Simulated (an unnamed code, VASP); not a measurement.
## GaN in VASP and in the unnamed code

```
CELL_PARAMETERS angstrom
2.93110 0.00000 0.00000
-1.46555 2.53841 0.00000
0.00000 0.00000 4.83000
ATOMIC_POSITIONS crystal
Ga 0.33333 0.66667 0.99930
Ga 0.66667 0.33333 0.49930
N 0.33333 0.66667 0.37570
N 0.66667 0.33333 0.87570
```

Alike in both runs: task single point; functional LDA; k mesh 12 × 12 × 6; occupations gaussian, width 0.05 eV; no spin polarisation.

|  | VASP | unnamed code |
| --- | --- | --- |
| version | VASP 6.6.1 | unnamed code |
| potentials or method | VASP PAW LDA potentials, release 64 (Ga_d, N) | scalar-relativistic, plane waves, PAW |
| plane-wave cutoff (eV) | 520 | 520 |
| valence electrons in the cell | 36 | 36 |

|  | VASP | unnamed code | unnamed code less VASP |
| --- | --- | --- | --- |
| gap on the k mesh at the Fermi level (eV) | 3.47 | 3.46 | -0.010 |
| least direct gap on the mesh (eV) | 3.47 | 3.46 | -0.010 |
| rms of the force components (eV/Å) | 0.217 | 0.211 | -0.0051 |

LDA's correlation is that of Perdew and Zunger in VASP and of Perdew and Wang (1992) in the unnamed code. Atom by atom the forces differ by 0.005 eV/Å (rms over components).

How long it took:

|  | VASP | unnamed code |
| --- | --- | --- |
| wall time | not given | 16 s |
| run on | 1 core | 1 thread |
| processor | Intel Xeon 6975P-C (Granite Rapids) | Arm Neoverse N1 |
| launch command | `mpirun -np 1 vasp_std > vasp.out` | `dft run input.yaml --threads 1 --pin off --max-ram 2048MiB --backend cpu --events-out ev --progress --plain --runs-dir out` |

Each time is that of a single run on a shared host, so it is rough. A time includes anything else that the run computed. The unnamed code was a development build. These times show the scale of the cost.
